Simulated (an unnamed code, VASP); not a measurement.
# Two plane-wave programs on Hf

The input INCAR:

```
SYSTEM = Hf
PREC = Accurate
ENCUT = 500
EDIFF = 1E-6
ISMEAR = 0
SIGMA = 0.1
LREAL = .FALSE.
LASPH = .TRUE.
NELM = 120
ALGO = Normal
ISIF = 2
LWAVE = .FALSE.
LCHARG = .FALSE.
GGA = PE
NBANDS = 11
GGA_COMPAT = .FALSE.
```

The input KPOINTS:

```
regular mesh
0
G
  16 16 16
  0 0 0
```

Contents of POSCAR:

```
Hf
1.0
   -1.8269597000      1.8269597000      1.8269597000
    1.8269597000     -1.8269597000      1.8269597000
    1.8269597000      1.8269597000     -1.8269597000
Hf
1
Direct
    0.0000000000      0.0000000000      0.0000000000
```

Input for the unnamed code:

```yaml
crystal:
  lattice:
    - [-1.8269597, 1.8269597, 1.8269597]
    - [1.8269597, -1.8269597, 1.8269597]
    - [1.8269597, 1.8269597, -1.8269597]
  atoms:
    - { symbol: Hf, position: [0.0, 0.0, 0.0] }
basis:
  ecutwfc: 420
kpoints:
  mp_grid: { grid: [16, 16, 16] }
hamiltonian:
  xc: pbe
scf:
  occupations: { method: gaussian, width: 0.1 }
output:
  forces: true
  stress: true
  eigenvalues: true
```

Alike in both runs: task single point; functional PBE; k mesh 16 × 16 × 16; occupations gaussian, width 0.1 eV; no spin polarisation.

|  | VASP | unnamed code |
| --- | --- | --- |
| version | VASP 6.6.1 | unnamed code |
| potentials or method | VASP PAW PBE potentials, release 64 (Hf_pv) | scalar-relativistic, plane waves, PAW |
| plane-wave cutoff (eV) | 500 | 420 |
| valence electrons in the cell | 10 | 26 |

The unnamed code gave:

* gap on the k mesh at the Fermi level (eV): none
* pressure (GPa): -7.8

Q: Which values does VASP return?

A: gap on the k mesh at the Fermi level (eV): none; pressure (GPa): -8.2.

A gap of «none» marks a metal or a gap that the smearing closes. VASP's potentials hold 10 valence electrons a cell and the unnamed code's 26, so a difference there can come from the potentials and not from the codes.

Spin-orbit coupling is off throughout.

Cost of the runs:

- unnamed code: 1.5 s of wall time on 1 thread (processor not recorded), started by `dft run input.yaml --threads 1 --pin off --max-ram 1331MiB --backend cpu --events-out ev --progress --plain --runs-dir out`.

Each run was timed once on a shared host, so it is rough. A time includes anything else that the run computed. The unnamed code was a development build.
